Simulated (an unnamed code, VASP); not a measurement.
**V2Co in VASP and in the unnamed code**

```xyz
6
Lattice="0.0000 3.3579 3.3579 3.3579 0.0000 3.3579 3.3579 3.3579 0.0000" Properties=species:S:1:pos:R:3 pbc="T T T"
V     4.1974    4.1974    4.1974
V     4.1974    2.5184    2.5184
V     2.5184    2.5184    4.1974
V     2.5184    4.1974    2.5184
Co    0.0000    0.0000    0.0000
Co    1.6789    1.6789    1.6789
```

Alike in both runs: functional PBE; k mesh 4 × 4 × 4; occupations gaussian, width 0.1 eV; no spin polarisation.

The unnamed code relaxed the structure, and its values are those at the end. VASP's run is a single point on that final structure, the one shown.

```csv
,VASP,unnamed code
version,VASP 6.6.1,unnamed code
potentials or method,"VASP PAW PBE potentials, release 64 (V_sv, Co)","scalar-relativistic, plane waves, PAW"
plane-wave cutoff (eV),520,420
valence electrons in the cell,70,86
```

```csv
,VASP,unnamed code,unnamed code less VASP
gap on the k mesh at the Fermi level (eV),none,none,-
pressure (GPa),0.9,0.2,-0.64
```

A gap of «none» marks a metal or a gap that the smearing closes. VASP's potentials hold 70 valence electrons a cell and the unnamed code's 86, so a difference there can come from the potentials and not from the codes.

The k mesh is coarse, so the values compare programs but aren't converged.

Time and hardware:

|  | VASP | unnamed code |
| --- | --- | --- |
| wall time | not given | 11 s |
| run on | 1 core | 1 thread |
| processor | virtual AMD Turin | Arm Neoverse V1 |
| launch command | `mpirun -np 1 vasp_std > vasp.out` | `dft run input.yaml --threads 1 --pin off --max-ram 2560MiB --backend cpu --events-out ev --progress --plain --runs-dir out` |

Each run was timed once on a shared host, so it is rough. The unnamed code's time covers its whole relaxation, of 4 steps. The unnamed code was a development build.
